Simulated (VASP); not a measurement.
Write the native input for VASP 6.6.1 that does the following.

| Property | Result |
| --- | --- |
| Task | single point |
| Functional | r2SCAN |
| Potentials or basis | VASP PAW PBE potentials, release 64 (Si, N) |
| Cutoff | 520 eV |
| k mesh | 6 × 6 × 6 |
| Occupations | gaussian, width 0.02 eV |
| Spin | no spin polarisation |
| Dipole correction | no |
| Further INCAR settings | ALGO = Normal; EDIFF = 1e-07; NBANDS = 45 |

The system is Si3N4.

```xyz
14
Lattice="-3.3252 3.3252 3.3252 3.3252 -3.3252 3.3252 3.3252 3.3252 -3.3252" Properties=species:S:1:pos:R:3 pbc="T T T"
Si    2.4939    3.3252   -1.6626
Si   -1.6626    2.4939    3.3252
Si    0.8313    3.3252    1.6626
Si    1.6626    0.8313    3.3252
Si    3.3252   -1.6626    2.4939
Si    3.3252    1.6626    0.8313
N     1.8888    1.8888    1.8888
N     0.2262   -0.2262    3.0989
N     1.4364    4.7615   -1.4364
N     3.0989    0.2262   -0.2262
N    -1.4364    1.4364    4.7615
N     0.2262    0.2262    0.2262
N     4.7615   -1.4364    1.4364
N    -0.2262    3.0989    0.2262
```

One way to write it, as run:

POSCAR

```
Si3N4
1.0
   -3.3251849315      3.3251849315      3.3251849315
    3.3251849315     -3.3251849315      3.3251849315
    3.3251849315      3.3251849315     -3.3251849315
Si N
6 8
Direct
    0.2500000000      0.1250000000      0.8750000000
    0.8750000000      0.2500000000      0.1250000000
    0.7500000000      0.3750000000      0.6250000000
    0.6250000000      0.7500000000      0.3750000000
    0.1250000000      0.8750000000      0.2500000000
    0.3750000000      0.6250000000      0.7500000000
    0.5680384648      0.5680384648      0.5680384648
    0.4319615352      0.5000000000      0.0000000000
    0.5000000000      0.0000000000      0.9319615352
    0.0000000000      0.4319615352      0.5000000000
    0.9319615352      0.5000000000      0.0000000000
    0.0680384648      0.0680384648      0.0680384648
    0.0000000000      0.9319615352      0.5000000000
    0.5000000000      0.0000000000      0.4319615352
```

INCAR.step1

```
  PREC = Accurate
  ENCUT = 520
  ISMEAR = 0
  SIGMA = 0.02
  LREAL = False
  LASPH = True
  NELM = 60
  NBANDS = 45
  GGA = PE
  ALGO = Normal
  EDIFF = 1E-4
  LWAVE = True
  LCHARG = False
```

INCAR.step2

```
  PREC = Accurate
  ENCUT = 520
  EDIFF = 1E-7
  ISMEAR = 0
  SIGMA = 0.02
  LREAL = False
  LASPH = True
  NELM = 60
  ALGO = Normal
  ISIF = 2
  LWAVE = False
  LCHARG = False
  METAGGA = R2SCAN
  LMIXTAU = True
  NBANDS = 45
  ISTART = 1
```

KPOINTS

```
Automatic mesh
0
Gamma
  6 6 6
```

Potentials or basis: VASP PAW PBE potentials, release 64 (Si, N).

Command:

```sh
$ cat potpaw_PBE.64/Si/POTCAR potpaw_PBE.64/N/POTCAR > POTCAR
$ cp INCAR.step1 INCAR
$ mpirun -np 1 vasp_std > vasp.out
$ cp INCAR.step2 INCAR
$ mpirun -np 1 vasp_std > vasp.out
```

Results of the run:

```json
{"Pressure": "-22.0 GPa", "Band gap on the k mesh": "4.30 eV (least direct gap 4.39 eV)"}
```

Caveat: the cell stands under tension; the PAW data sets were made with another functional, which shifts forces and pressure a little.

Wall time 9.2 min on 1 thread of AMD EPYC 9755 128-Core Processor, on a shared host, peak memory 0.35 GiB.
